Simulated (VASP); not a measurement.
Si5Mo2, 7 atoms in the cell. It takes space group I4/mmm (No. 139, tetragonal). Conventional cell: a = 6.240 Å, b = 6.240 Å, c = 5.409 Å, α = 90.00°, β = 90.00°, γ = 90.00°. Within 3.3 Å of Si (site symmetry m2m) lie 7 Si at 2.49 to 3.23 Å and 4 Mo at 2.63 Å. Si (site symmetry 4/mmm) has 12 Si at 2.65 to 3.23 Å and 8 Mo at 3.40 Å within 3.5 Å. Mo (site symmetry -4m2) has 12 Si at 2.63 to 3.40 Å and 2 Mo at 2.70 Å within 3.5 Å. The cell was generated, and may not be a known phase.

* Program: VASP 6.6.1
* Task: single point
* Functional: PBE
* Potentials or basis: VASP PAW PBE potentials, release 64 (Si, Mo_sv)
* Cutoff: 500 eV
* k mesh: 4 × 4 × 4
* Occupations: gaussian, width 0.2 eV
* Spin: no spin polarisation
* Dipole correction: no
* Further INCAR settings: ALGO = Normal; EDIFF = 1e-06; NBANDS = 33

Potentials or basis: VASP PAW PBE potentials, release 64 (Si, Mo_sv).

Command:

```sh
$ cat potpaw_PBE.64/Si/POTCAR potpaw_PBE.64/Mo_sv/POTCAR > POTCAR
$ mpirun -np 1 vasp_std > vasp.out
```

Hardware: 1 thread of Intel Xeon 8481C (shared host).

Q: Estimate the wall time of this run.

A: It took 51 s on 1 thread of Intel Xeon 8481C (shared host), peak memory 0.24 GiB. Counts: scf iterations 13, k points 14.
